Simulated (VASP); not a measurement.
# Re3Bi (Fm-3m) in VASP: single point with PBE

Aim: the single point of Re3Bi with PBE.

Everything below comes from runs of VASP 6.6.1. Logs are shortened: lines on timing, memory, paths and dates and some standing lists are left out, and cuts for length are marked.

### 1 The cell of the first run

The structure is cubic, space group Fm-3m (No. 225). Conventional cell: a = 6.962 Å, b = 6.962 Å, c = 6.962 Å, α = 90.00°, β = 90.00°, γ = 90.00°. Re (site symmetry m-3m) has 8 Re at 3.01 Å and 6 Bi at 3.48 Å within 4.0 Å. Within 4.0 Å of Re (site symmetry -43m) lie 10 Re at 3.01 to 3.48 Å and 4 Bi at 3.01 Å. Bi (site symmetry m-3m) has 14 Re at 3.01 to 3.48 Å within 4.0 Å.

### 2 Single point, PBE

Input file INCAR:

```
PREC = Accurate
ENCUT = 600
EDIFF = 1E-6
ISMEAR = 0
SIGMA = 0.1
LREAL = F
LASPH = T
NELM = 120
ALGO = Normal
ISIF = 2
LWAVE = F
LCHARG = F
GGA = PE
NBANDS = 26
GGA_COMPAT = F
```

Input file KPOINTS:

```
regular mesh
0
Gamma
  4 4 4
```

Input file POSCAR:

```
Re3Bi
1.0
    0.0000000000      3.4808736284      3.4808736284
    3.4808736284      0.0000000000      3.4808736284
    3.4808736284      3.4808736284      0.0000000000
Re Bi
3 1
Direct
    0.5000000000      0.5000000000      0.5000000000
    0.2500000000      0.2500000000      0.2500000000
    0.7500000000      0.7500000000      0.7500000000
    0.0000000000      0.0000000000      0.0000000000
```

Potentials or basis: VASP PAW PBE potentials, release 64 (Re, Bi_d).

Run with:

```
$ cat potpaw_PBE.64/Re/POTCAR potpaw_PBE.64/Bi_d/POTCAR > POTCAR
$ mpirun -np 1 vasp_std > vasp.out
```

OUTCAR:

```text
PREC = Accurate
   ENCUT = 600
   EDIFF = 1E-6
   ISMEAR = 0
   LREAL = F
   LASPH = T
   NELM = 120
   ISIF = 2
   GGA = PE

 ion  position               nearest neighbor table
   1  0.500  0.500  0.500-   2 3.01   2 3.01   2 3.01   2 3.01   3 3.01   3 3.01   3 3.01   3 3.01
                             4 3.48   4 3.48   4 3.48   4 3.48   4 3.48   4 3.48
   2  0.250  0.250  0.250-   4 3.01   4 3.01   4 3.01   1 3.01   4 3.01   1 3.01   1 3.01   1 3.01

   3  0.750  0.750  0.750-   1 3.01   1 3.01   1 3.01   1 3.01   4 3.01   4 3.01   4 3.01   4 3.01

   4  0.000  0.000  0.000-   3 3.01   3 3.01   3 3.01   2 3.01   3 3.01   2 3.01   2 3.01   2 3.01
                             1 3.48   1 3.48   1 3.48   1 3.48   1 3.48   1 3.48

  LATTYP: Found a face centered cubic cell.
 ALAT       =     6.9617472568

  Lattice vectors:

 A1 = (   0.0000000000,   3.4808736284,   3.4808736284)
 A2 = (   3.4808736284,   0.0000000000,   3.4808736284)
 A3 = (   3.4808736284,   3.4808736284,   0.0000000000)

Analysis of symmetry for initial positions (statically):
=====================================================================
 Subroutine PRICEL returns:
 Original cell was already a primitive cell.

 Routine SETGRP: Setting up the symmetry group for a
 face centered cubic supercell.

 Subroutine GETGRP returns: Found 48 space group operations
 (whereof 48 operations were pure point group operations)
 out of a pool of 48 trial point group operations.

The static configuration has the point symmetry O_h .

Analysis of symmetry for dynamics (positions and initial velocities):
=====================================================================
 Subroutine PRICEL returns:
 Original cell was already a primitive cell.

 Routine SETGRP: Setting up the symmetry group for a
 face centered cubic supercell.

 Subroutine GETGRP returns: Found 48 space group operations
 (whereof 48 operations were pure point group operations)
 out of a pool of 48 trial point group operations.

The dynamic configuration has the point symmetry O_h .

 Subroutine INISYM returns: Found 48 space group operations
 (whereof 48 operations are pure point group operations),
 and found     1 'primitive' translations

----------------------------------------------------------------------------------------

                                     Primitive cell

[... 75 lines left out ...]
   ENCUT  =  600.0 eV  44.10 Ry    6.64 a.u.   9.83  9.83  9.83*2*pi/ulx,y,z
   NELM   =    120;   NELMIN=  2; NELMDL= -5     # of ELM steps
   EDIFF  = 0.1E-05   stopping-criterion for ELM
   LREAL  =      F    real-space projection
   EDIFFG = 0.1E-04   stopping-criterion for IOM
   NSW    =      0    number of steps for IOM
   IBRION =     -1    ionic relax: 0-MD 1-quasi-New 2-CG
   NFREE  =      0    steps in history (QN), initial steepest desc. (CG)
   ISIF   =      2    stress and relaxation
   ISYM   =      2    0-nonsym 1-usesym 2-fastsym
   POTIM  = 0.5000    time-step for ionic-motion
   TEBEG  =    0.0;   TEEND  =   0.0 temperature during run
   PSTRESS=    0.0 pullay stress
   NELECT =      36.0000    total number of electrons
   NUPDOWN=      -1.0000    fix difference up-down
   EMIN   =  10.00;   EMAX   =-10.00  energy-range for DOS
   EFERMI =   0.00;   METHOD = LEGACY
   ISMEAR =     0;   SIGMA  =   0.10  broadening in eV -4-tet -1-fermi 0-gaus
   EFERMI_NEDOS =   21; number of points for ismear=-14 and -15
   IALGO  =     38    algorithm
   IMIX   =      4    mixing-type and parameters
     AMIX     =   0.40;   BMIX     =  1.00
     AMIX_MAG =   1.60;   BMIX_MAG =  1.00
  volume/ion in A,a.u.               =      21.09       142.31
  Fermi-wavevector in a.u.,A,eV,Ry     =   1.232568  2.329215 20.670282  1.519223
  Thomas-Fermi vector in A             =   2.367333
   LORBIT       =      0    0 simple, 1 ext, 2 COOP (PROOUT), +10 PAW based schemes
   GGA     = PE    functional components
   LHFCALC =     F    Hartree Fock is set to
   AEXX    =    0.0000 exact exchange contribution
   IVDW    =     0    specifies the selected vdW correction
   LEPSILON=     F    determine dielectric tensor
   LRPA    =     F    only Hartree local field effects (RPA)
 non-spin polarized calculation
 Gauss-broadening in eV      SIGMA  =   0.10
  energy-cutoff  :      600.00
  volume of cell :       84.35
 maximum number of plane-waves:      2832
   NGX = 19   NGY = 19   NGZ = 19

 number of electron      35.9999997 magnetization

 Free energy of the ion-electron system (eV)
  ---------------------------------------------------
  ext. energy  EPLUGINS =         0.00000000
  ---------------------------------------------------
  free energy    TOTEN  =       -35.33236683 eV

  energy without entropy =      -35.30325386  energy(sigma->0) =      -35.31781034

 E-fermi :   6.5394     XC(G=0): -11.9170

 val. band max:        6.5303713750   @ k =   0.2500   0.2500   0.0000
 cond. band min:       6.5569492636   @ k =   0.5000   0.2500   0.0000
 fundamental gap:      0.0265778885
 Fermi energy:         6.5394413632

 k-point     1 :       0.0000    0.0000    0.0000
  band No.  band energies     occupation
      1     -16.0521      2.00000
      2     -16.0521      2.00000
      3     -16.0521      2.00000
      4     -16.0159      2.00000
      5     -16.0159      2.00000
      6      -5.4574      2.00000
[... 221 lines left out ...]
     25      10.4041      0.00000
     26      12.4006      0.00000

------------------------ aborting loop because EDIFF is reached ----------------------------------------

  FORCE on cell =-STRESS in cart. coord.  units (eV):
  Direction    XX          YY          ZZ          XY          YZ          ZX
  --------------------------------------------------------------------------------------
  -------------------------------------------------------------------------------------
  Total      -15.5136713    -15.5136713    -15.5136713      0.0000000      0.0000000      0.0000000
  in kB     -294.6662539   -294.6662539   -294.6662539      0.0000000      0.0000000      0.0000000
  external PRESSURE =    -294.6662539 kB  Pullay stress =       0.0000000 kB

 VOLUME and BASIS-vectors are now :
 -----------------------------------------------------------------------------
  energy-cutoff  :      600.00
  volume of cell :       84.35
      direct lattice vectors                 reciprocal lattice vectors
     0.000000000  3.480873628  3.480873628    -0.143642101  0.143642101  0.143642101
     3.480873628  0.000000000  3.480873628     0.143642101 -0.143642101  0.143642101
     3.480873628  3.480873628  0.000000000     0.143642101  0.143642101 -0.143642101

 POSITION                                       TOTAL-FORCE (eV/Angst)
 -----------------------------------------------------------------------------------
      3.48087      3.48087      3.48087         0.000000      0.000000      0.000000
      1.74044      1.74044      1.74044        -0.000000     -0.000000     -0.000000
      5.22131      5.22131      5.22131        -0.000000     -0.000000      0.000000
      0.00000      0.00000      0.00000         0.000000      0.000000      0.000000
 -----------------------------------------------------------------------------------
    total drift:                               -0.000000      0.000000      0.000000

  FREE ENERGIE OF THE ION-ELECTRON SYSTEM (eV)
  ---------------------------------------------------
  free  energy   TOTEN  =       -35.3323668288 eV

  energy  without entropy=      -35.3032538607  energy(sigma->0) =      -35.31781034
```

It took 70 s on 1 thread of Intel Xeon (Emerald Rapids), shared host; peak memory 0.24 GiB.

Results:

```yaml
Free_energy: -35.3324 eV
Pressure: -29.5 GPa
Band_gap_on_the_k_mesh: zero (bands 18 and 19 overlap by 0.57 eV)
```

Caveat: the k points lie up to 0.39 Å⁻¹ apart, too coarse for converged energies and pressures of a metal; spin-orbit coupling is left out, which moves the levels of the heavy elements.

The gap in the log of VASP goes by the Fermi energy; the results here count the filled bands.